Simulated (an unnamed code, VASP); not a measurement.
## NaHF2: VASP beside the unnamed code

```
Na H F
1.0
     1.66772    0.90956    4.90407
    -1.76004    1.06946    4.90407
     0.09232   -1.97902    4.90407
Na H F
1 1 2
Direct
  0.00000 0.00000 0.00000
  0.50000 0.50000 0.50000
  0.41688 0.41688 0.41688
  0.58312 0.58312 0.58312
```

Change from the starting cell: engineering shear strain xy -0.0933, normal strain along z +0.0733.

Alike in both runs: task single point; functional PBEsol; dispersion D3(BJ); k mesh 9 × 9 × 9; occupations gaussian, width 0.05 eV; no spin polarisation.

|  | VASP | unnamed code |
| --- | --- | --- |
| version | VASP 6.6.1 | unnamed code |
| potentials or method | VASP PAW PBE potentials, release 64 (Na_pv, H, F), cutoff 600 eV | scalar-relativistic, plane waves, PAW |
| valence electrons in the cell | 22 | 24 |

The unnamed code gave:

```
gap on the k mesh at the Fermi level (eV)                     : 6.55
least direct gap on the mesh (eV)                             : 6.72
pressure (GPa)                                                : -5.7
traceless stress, the component that is largest in VASP (GPa) : -10.05
rms of the force components (eV/Å)                            : 0.617
```

Q: Estimate VASP's values.

A: gap on the k mesh at the Fermi level (eV): 6.53; least direct gap on the mesh (eV): 6.70; pressure (GPa): -5.9; traceless stress, the component that is largest in VASP (GPa): -9.77; rms of the force components (eV/Å): 0.602.

VASP's potentials were made for PBE, not for PBEsol. Atom by atom the forces differ by 0.015 eV/Å (rms over components). VASP's potentials hold 22 valence electrons a cell and the unnamed code's 24, so a difference there can come from the potentials and not from the codes.

How long it took:

- unnamed code: 30 s of wall time on 1 thread of an Arm Neoverse N1, started by `dft run input.yaml --threads 1 --pin off --max-ram 2048MiB --backend cpu --events-out ev --progress --plain --runs-dir out`.

Each time is that of a single run on a shared host, so it is rough. A run may also have computed things that aren't shown. The unnamed code was a development build.
